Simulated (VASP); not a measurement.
Set up this calculation in VASP 6.6.1, as the native input.

- Task: single point
- Functional: PBE
- Dispersion: D3(BJ)
- Potentials or basis: VASP PAW PBE potentials, release 64 (Zn, Se)
- Cutoff: 400 eV
- k mesh: 9 × 9 × 1
- Occupations: gaussian, width 0.02 eV
- Spin: no spin polarisation
- Dipole correction: yes
- Further INCAR settings: ALGO = Normal; EDIFF = 1e-06; NBANDS = 16; NELMDL = -8

The structure of ZnSe lies in POSCAR:

```
ZnSe
1.0
    4.0720000000      0.0000000000      0.0000000000
   -2.0360000000      3.5264554442      0.0000000000
    0.0000000000      0.0000000000     28.0000000000
Zn Se
1 1
Direct
    0.3333333333      0.6666666667      0.5153035714
    0.6666666667      0.3333333333      0.4846964286
```

These files were run (other wordings do the same):

INCAR

```
SYSTEM = ZnSe
PREC     = Accurate       ! precision mode
ENCUT    = 400            ! plane-wave cutoff, eV
EDIFF    = 1E-6           ! SCF threshold, eV
ISMEAR   = 0              ! smearing method
SIGMA    = 0.02           ! smearing width, eV
LREAL    = .FALSE.        ! projectors in reciprocal space
LASPH    = .TRUE.         ! aspherical terms in the spheres
NELM     = 120            ! most SCF steps
ALGO     = Normal         ! electronic algorithm
ISIF     = 2              ! what is computed and relaxed
LWAVE    = .FALSE.        ! write WAVECAR
LCHARG   = .FALSE.        ! write CHGCAR
LDIPOL   = .TRUE.       
IDIPOL   = 3            
DIPOL    = 0.5 0.5 0.500
GGA      = PE             ! functional
IVDW     = 12             ! dispersion correction
NBANDS   = 16             ! bands
GGA_COMPAT= .FALSE.      
NELMDL   = -8
```

KPOINTS

```
Automatic mesh
0
G
  9 9 1
  0 0 0
```

Potentials or basis: VASP PAW PBE potentials, release 64 (Zn, Se).

The run is started by

```bash
$ cat potpaw_PBE.64/Zn/POTCAR potpaw_PBE.64/Se/POTCAR > POTCAR
$ mpirun -np 1 vasp_std > vasp.out
```

It gave:

```json
{"Largest force": "1.247 eV/Å", "Band gap on the k mesh": "1.69 eV", "Dispersion energy per atom": "-0.133 eV"}
```

Run time: 2.3 min on 1 thread of Intel Xeon 8481C (shared host), peak memory 0.41 GiB.
